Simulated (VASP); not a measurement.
# GaAs (R3m) in VASP: notebook

Runs on GaAs. Level: PBE. Tasks: electric field gradients.

All numbers are computed with VASP 6.6.1; they aren't measurements. Logs are shortened: lines on timing, memory, paths and dates and some standing lists are left out, and cuts for length are marked.

## (1) The cell of the first run

It takes space group R3m (No. 160, trigonal). Conventional cell: a = 4.018 Å, b = 4.018 Å, c = 9.695 Å, α = 90.00°, β = 90.00°, γ = 120.00°. Within 3.2 Å of Ga (site symmetry 3m) lie 4 As at 2.42 to 2.46 Å. Within 3.2 Å of As (site symmetry 3m) lie 4 Ga at 2.42 to 2.46 Å.

## (2) Electric field gradients, PBE (equal xy, yz and zx shear strains of -1 %)

Input file INCAR:

```
SYSTEM = GaAs
PREC     = Accurate       ! precision mode
ENCUT    = 400            ! plane-wave cutoff, eV
EDIFF    = 1E-8           ! SCF threshold, eV
ISMEAR   = -1             ! smearing method
SIGMA    = 0.05           ! smearing width, eV
LREAL    = .False.        ! projectors in reciprocal space
LASPH    = .True.         ! aspherical terms in the spheres
NELM     = 120            ! most SCF steps
ALGO     = Normal         ! electronic algorithm
ISIF     = 2              ! what is computed and relaxed
LWAVE    = .False.        ! write WAVECAR
LCHARG   = .False.        ! write CHGCAR
GGA      = PE             ! functional
LEFG     = .True.       
NBANDS   = 16             ! bands
GGA_COMPAT= .False.
```

Input file KPOINTS:

```
regular mesh
0
Gamma
  11 11 11
  0 0 0
```

Input file POSCAR:

```
GaAs
1.0
   -0.0282685000      2.8127157500      2.8127157500
    2.8127157500     -0.0282685000      2.8127157500
    2.8127157500      2.8127157500     -0.0282685000
Ga As
1 1
Direct
    0.0000000000      0.0000000000      0.0000000000
    0.7500000000      0.7500000000      0.7500000000
```

Potentials or basis: VASP PAW PBE potentials, release 64 (Ga_d, As).

On the command line:

```console
> cat potpaw_PBE.64/Ga_d/POTCAR potpaw_PBE.64/As/POTCAR > POTCAR
> mpirun -np 1 vasp_std > vasp.out
```

OUTCAR:

```text
SYSTEM = GaAs
   PREC = Accurate
   ENCUT = 400
   EDIFF = 1E-8
   ISMEAR = -1
   LREAL = .False.
   LASPH = .True.
   NELM = 120
   ISIF = 2
   GGA = PE

 ion  position               nearest neighbor table
   1  0.000  0.000  0.000-   2 2.42   2 2.46   2 2.46   2 2.46
   2  0.750  0.750  0.750-   1 2.42   1 2.46   1 2.46   1 2.46

  LATTYP: Found a trigonal (rhomboedric) cell.
 ALAT       =     3.9778812060
 COS(alpha) =     0.4899250057

  Lattice vectors:

 A1 = (  -0.0282685000,   2.8127157500,   2.8127157500)
 A2 = (   2.8127157500,  -0.0282685000,   2.8127157500)
 A3 = (   2.8127157500,   2.8127157500,  -0.0282685000)

Analysis of symmetry for initial positions (statically):
=====================================================================
 Subroutine PRICEL returns:
 Original cell was already a primitive cell.

 Routine SETGRP: Setting up the symmetry group for a
 trigonal (rhombohedral) supercell.

 Subroutine GETGRP returns: Found  6 space group operations
 (whereof  6 operations were pure point group operations)
 out of a pool of 12 trial point group operations.

The static configuration has the point symmetry C_3v.

Analysis of symmetry for dynamics (positions and initial velocities):
=====================================================================
 Subroutine PRICEL returns:
 Original cell was already a primitive cell.

 Routine SETGRP: Setting up the symmetry group for a
 trigonal (rhombohedral) supercell.

 Subroutine GETGRP returns: Found  6 space group operations
 (whereof  6 operations were pure point group operations)
 out of a pool of 12 trial point group operations.

The dynamic configuration has the point symmetry C_3v.

 Subroutine INISYM returns: Found  6 space group operations
 (whereof  6 operations are pure point group operations),
 and found     1 'primitive' translations

----------------------------------------------------------------------------------------

                                     Primitive cell

  volume of cell :      45.1758

  direct lattice vectors                    reciprocal lattice vectors
[... 123 lines left out ...]
   NGX = 13   NGY = 13   NGZ = 13

 number of electron      17.9999989 magnetization

 Free energy of the ion-electron system (eV)
  ---------------------------------------------------
  ext. energy  EPLUGINS =         0.00000000
  ---------------------------------------------------
  free energy    TOTEN  =        -8.24679355 eV

  energy without entropy =       -8.24678095  energy(sigma->0) =       -8.24678725

 E-fermi :   4.2313     XC(G=0):  -9.5885

 val. band max:        3.9553890565   @ k =   0.0000   0.0000   0.0000
 cond. band min:       4.4495388614   @ k =   0.0000   0.0000   0.0000
 fundamental gap:      0.4941498049
 Fermi energy:         4.2313013002

 k-point     1 :       0.0000    0.0000    0.0000
  band No.  band energies     occupation
      1     -10.8761      2.00000
      2     -10.8729      2.00000
      3     -10.8729      2.00000
      4     -10.7946      2.00000
      5     -10.7946      2.00000
      6      -8.7954      2.00000
[... 433 lines left out ...]
      3     -10.8558      2.00000
      4     -10.7970      2.00000
      5     -10.7927      2.00000
      6      -7.8517      2.00000
[... 8 lines left out ...]
     15      14.1103      0.00000
     16      14.8200      0.00000

 [... further k-points ...]

------------------------ aborting loop because EDIFF is reached ----------------------------------------

  FORCE on cell =-STRESS in cart. coord.  units (eV):
  Direction    XX          YY          ZZ          XY          YZ          ZX
  --------------------------------------------------------------------------------------
  -------------------------------------------------------------------------------------
  Total        0.9370394      0.9370394      0.9370394      0.2270034      0.2270034      0.2270034
  in kB       33.2324859     33.2324859     33.2324859      8.0507696      8.0507696      8.0507696
  external PRESSURE =      33.2324859 kB  Pullay stress =       0.0000000 kB

 VOLUME and BASIS-vectors are now :
 -----------------------------------------------------------------------------
  energy-cutoff  :      400.00
  volume of cell :       45.18
      direct lattice vectors                 reciprocal lattice vectors
    -0.028268500  2.812715750  2.812715750    -0.175106478  0.176884209  0.176884209
     2.812715750 -0.028268500  2.812715750     0.176884209 -0.175106478  0.176884209
     2.812715750  2.812715750 -0.028268500     0.176884209  0.176884209 -0.175106478

 POSITION                                       TOTAL-FORCE (eV/Angst)
 -----------------------------------------------------------------------------------
      0.00000      0.00000      0.00000         0.084613      0.084613      0.084613
      4.19787      4.19787      4.19787        -0.084613     -0.084613     -0.084613
 -----------------------------------------------------------------------------------
    total drift:                               -0.000154     -0.000154     -0.000153

  FREE ENERGIE OF THE ION-ELECTRON SYSTEM (eV)
  ---------------------------------------------------
  free  energy   TOTEN  =        -8.2467935489 eV

  energy  without entropy=       -8.2467809529  energy(sigma->0) =       -8.24678725

 Electric field gradients (V/A^2)
---------------------------------------------------------------------
 ion       V_xx      V_yy      V_zz      V_xy      V_xz      V_yz
---------------------------------------------------------------------
   1      -0.000    -0.000     0.000    -4.224    -4.224    -4.224
   2      -0.000    -0.000    -0.000    -4.335    -4.335    -4.335
---------------------------------------------------------------------

 Electric field gradients after diagonalization (V/A^2)
 (convention: |V_zz| > |V_xx| > |V_yy|)
----------------------------------------------------------------------
 ion       V_xx      V_yy      V_zz     asymmetry (V_yy - V_xx)/ V_zz
----------------------------------------------------------------------
   1       4.224     4.224    -8.449       0.000
   2       4.335     4.335    -8.670       0.000
----------------------------------------------------------------------

           NMR quadrupolar parameters

 Cq : quadrupolar parameter    Cq=e*Q*V_zz/h
 eta: asymmetry parameters     (V_yy - V_xx)/ V_zz
 Q  : nuclear electric quadrupole moment in mb (millibarn)
----------------------------------------------------------------------
 ion       Cq(MHz)       eta       Q (mb)
----------------------------------------------------------------------
   1      -0.020       0.000       1.000
   2      -0.021       0.000       1.000
----------------------------------------------------------------------
```

It took 50 s on 1 thread of Intel Xeon Platinum 8559C (Emerald Rapids), shared host; peak memory 0.21 GiB.

Results:

- Free energy: -8.2468 eV
- Pressure: 3.3 GPa
- Largest force: 0.147 eV/Å
- Band gap on the k mesh: 0.49 eV
- Largest electric field gradient by atom: Ga -8.4; As -8.7 V/Å²

Forces on the atoms (eV/Å):
```
Ga   0.085  0.085  0.085
As  -0.085 -0.085 -0.085
```

Levels at points of the mesh, in eV from the valence-band top:
| k point | band 7 | band 8 | band 9 | band 10 | band 11 | band 12 |
| --- | --- | --- | --- | --- | --- | --- |
| (0.00, 0.00, 0.00) | -0.04 | -0.04 | 0.00 | 0.49 | 3.64 | 3.64 |

Electric field gradients, principal values (V/Å²):
```
atom  least  middle  greatest (by size)
1 Ga  4.224   4.224              -8.449
2 As  4.335   4.335              -8.670
```

Caveat: the cell differs from its parent crystal (equal xy, yz and zx shear strains of -1 %); the cell stands under pressure; semilocal functionals underestimate gaps, and a narrow one can read as zero; without QUAD_EFG the Cq values of the log hold for a quadrupole moment of 1 mb, not for the nuclei.

## (3) Electric field gradients, PBE (equal xy, yz and zx shear strains of +2 %)

Input file INCAR:

```
SYSTEM = GaAs
PREC = Accurate ; ENCUT = 400
EDIFF = 1E-8 ; ISMEAR = -1
SIGMA = 0.05 ; LREAL = .False.
LASPH = .True. ; NELM = 120
ALGO = Normal ; ISIF = 2
LWAVE = .False. ; LCHARG = .False.
GGA = PE ; LEFG = .True.
NBANDS = 16 ; GGA_COMPAT = .False.
```

KPOINTS is that of step 2.

Input file POSCAR:

```
GaAs
1.0
    0.0565370000      2.8551185000      2.8551185000
    2.8551185000      0.0565370000      2.8551185000
    2.8551185000      2.8551185000      0.0565370000
Ga As
1 1
Direct
    0.0000000000      0.0000000000      0.0000000000
    0.7500000000      0.7500000000      0.7500000000
```

Potentials or basis: VASP PAW PBE potentials, release 64 (Ga_d, As).

On the command line:

```console
> cat potpaw_PBE.64/Ga_d/POTCAR potpaw_PBE.64/As/POTCAR > POTCAR
> mpirun -np 1 vasp_std > vasp.out
```

OUTCAR:

```text
SYSTEM = GaAs
   PREC = Accurate
   ENCUT = 400
   EDIFF = 1E-8
   ISMEAR = -1
   LREAL = .False.
   LASPH = .True.
   NELM = 120
   ISIF = 2
   GGA = PE

 ion  position               nearest neighbor table
   1  0.000  0.000  0.000-   2 2.43   2 2.43   2 2.43   2 2.50
   2  0.750  0.750  0.750-   1 2.43   1 2.43   1 2.43   1 2.50

  LATTYP: Found a trigonal (rhomboedric) cell.
 ALAT       =     4.0381431043
 COS(alpha) =     0.5197000882

  Lattice vectors:

 A1 = (   0.0565370000,   2.8551185000,   2.8551185000)
 A2 = (   2.8551185000,   0.0565370000,   2.8551185000)
 A3 = (   2.8551185000,   2.8551185000,   0.0565370000)

Analysis of symmetry for initial positions (statically):
=====================================================================
 Subroutine PRICEL returns:
 Original cell was already a primitive cell.

 Routine SETGRP: Setting up the symmetry group for a
 trigonal (rhombohedral) supercell.

 Subroutine GETGRP returns: Found  6 space group operations
 (whereof  6 operations were pure point group operations)
 out of a pool of 12 trial point group operations.

The static configuration has the point symmetry C_3v.

Analysis of symmetry for dynamics (positions and initial velocities):
=====================================================================
 Subroutine PRICEL returns:
 Original cell was already a primitive cell.

 Routine SETGRP: Setting up the symmetry group for a
 trigonal (rhombohedral) supercell.

 Subroutine GETGRP returns: Found  6 space group operations
 (whereof  6 operations were pure point group operations)
 out of a pool of 12 trial point group operations.

[... 157 lines left out ...]
      2     -10.8753      2.00000
      3     -10.8714      2.00000
      4     -10.7942      2.00000
      5     -10.7942      2.00000
      6      -8.7968      2.00000
[... 433 lines left out ...]
      3     -10.8529      2.00000
      4     -10.7978      2.00000
      5     -10.7911      2.00000
      6      -7.8092      2.00000
[... 8 lines left out ...]
     15      14.3003      0.00000
     16      15.0080      0.00000

 [... further k-points ...]

------------------------ aborting loop because EDIFF is reached ----------------------------------------

  FORCE on cell =-STRESS in cart. coord.  units (eV):
  Direction    XX          YY          ZZ          XY          YZ          ZX
  --------------------------------------------------------------------------------------
  -------------------------------------------------------------------------------------
  Total        0.9634714      0.9634714      0.9634714     -0.4244212     -0.4244212     -0.4244212
  in kB       34.1775195     34.1775195     34.1775195    -15.0556268    -15.0556268    -15.0556268
  external PRESSURE =      34.1775195 kB  Pullay stress =       0.0000000 kB

 VOLUME and BASIS-vectors are now :
 -----------------------------------------------------------------------------
  energy-cutoff  :      400.00
  volume of cell :       45.17
      direct lattice vectors                 reciprocal lattice vectors
     0.056537000  2.855118500  2.855118500    -0.180413528  0.176910352  0.176910352
     2.855118500  0.056537000  2.855118500     0.176910352 -0.180413528  0.176910352
     2.855118500  2.855118500  0.056537000     0.176910352  0.176910352 -0.180413528

 POSITION                                       TOTAL-FORCE (eV/Angst)
 -----------------------------------------------------------------------------------
      0.00000      0.00000      0.00000        -0.142070     -0.142070     -0.142070
      4.32508      4.32508      4.32508         0.142070      0.142070      0.142070
 -----------------------------------------------------------------------------------
    total drift:                                0.000362      0.000362      0.000362

  FREE ENERGIE OF THE ION-ELECTRON SYSTEM (eV)
  ---------------------------------------------------
  free  energy   TOTEN  =        -8.2371143984 eV

  energy  without entropy=       -8.2370996288  energy(sigma->0) =       -8.23710701

 Electric field gradients (V/A^2)
---------------------------------------------------------------------
 ion       V_xx      V_yy      V_zz      V_xy      V_xz      V_yz
---------------------------------------------------------------------
   1      -0.000     0.000    -0.000     8.398     8.398     8.398
   2      -0.000     0.000     0.000     8.491     8.491     8.491
---------------------------------------------------------------------

 Electric field gradients after diagonalization (V/A^2)
 (convention: |V_zz| > |V_xx| > |V_yy|)
----------------------------------------------------------------------
 ion       V_xx      V_yy      V_zz     asymmetry (V_yy - V_xx)/ V_zz
----------------------------------------------------------------------
   1      -8.398    -8.398    16.796       0.000
   2      -8.491    -8.491    16.981       0.000
----------------------------------------------------------------------

           NMR quadrupolar parameters

 Cq : quadrupolar parameter    Cq=e*Q*V_zz/h
 eta: asymmetry parameters     (V_yy - V_xx)/ V_zz
 Q  : nuclear electric quadrupole moment in mb (millibarn)
----------------------------------------------------------------------
 ion       Cq(MHz)       eta       Q (mb)
----------------------------------------------------------------------
   1       0.041       0.000       1.000
   2       0.041       0.000       1.000
----------------------------------------------------------------------
```

OSZICAR:

```text
N       E                     dE             d eps       ncg     rms          rms(c)
DAV:   1     0.751185085769E+02    0.75119E+02   -0.78793E+03  4800   0.132E+03
DAV:   2    -0.271425283356E+01   -0.77833E+02   -0.74344E+02  5376   0.273E+02
DAV:   3    -0.831829815177E+01   -0.56040E+01   -0.55905E+01  5648   0.609E+01
DAV:   4    -0.839667915195E+01   -0.78381E-01   -0.78374E-01  5824   0.805E+00
DAV:   5    -0.839779205319E+01   -0.11129E-02   -0.11129E-02  5824   0.839E-01    0.291E+00
DAV:   6    -0.825557268402E+01    0.14222E+00   -0.21212E-01  7216   0.787E+00    0.176E+00
DAV:   7    -0.823576075360E+01    0.19812E-01   -0.64045E-02  5672   0.181E+00    0.562E-01
DAV:   8    -0.823660025083E+01   -0.83950E-03   -0.10390E-02  5592   0.113E+00    0.112E-01
DAV:   9    -0.823699882339E+01   -0.39857E-03   -0.94435E-04  5800   0.347E-01    0.506E-02
DAV:  10    -0.823706405475E+01   -0.65231E-04   -0.72384E-05  6264   0.896E-02    0.274E-02
DAV:  11    -0.823711380490E+01   -0.49750E-04   -0.68584E-05  5344   0.622E-02    0.282E-03
DAV:  12    -0.823711418929E+01   -0.38439E-06   -0.13761E-06  5832   0.165E-02    0.141E-03
DAV:  13    -0.823711440545E+01   -0.21616E-06   -0.47458E-07  5784   0.438E-03    0.614E-04
DAV:  14    -0.823711439841E+01    0.70377E-08   -0.94274E-09  4744   0.720E-04
   1 F= -.82371144E+01 E0= -.82371070E+01  d E =-.147696E-04
```

Run time: 53 s. Hardware: 1 thread of Intel Xeon Platinum 8559C (Emerald Rapids), shared host; peak memory 0.21 GiB.

What came out:

```yaml
Free_energy: -8.2371 eV
Pressure: 3.4 GPa
Largest_force: 0.246 eV/Å
Band_gap_on_the_k_mesh: 0.48 eV
Largest_electric_field_gradient_by_atom: Ga +16.8; As +17.0 V/Å²
```

Forces in eV/Å, atoms in the order of the input:
```
Ga  -0.142 -0.142 -0.142
As   0.142  0.142  0.142
```

Stress tensor (GPa, compression positive):
```
 3.42 -1.51 -1.51
-1.51  3.42 -1.51
-1.51 -1.51  3.42
```

Electric field gradients, principal values (V/Å²):
| atom | least | middle | greatest (by size) |
| --- | --- | --- | --- |
| 1 Ga | -8.398 | -8.398 | 16.796 |
| 2 As | -8.491 | -8.491 | 16.981 |

Caveat: the cell differs from its parent crystal (equal xy, yz and zx shear strains of +2 %); the cell stands under pressure; semilocal functionals underestimate gaps, and a narrow one can read as zero; without QUAD_EFG the Cq values of the log hold for a quadrupole moment of 1 mb, not for the nuclei. A k mesh can miss the band edges.

(Part 1 of 2 ends here.)
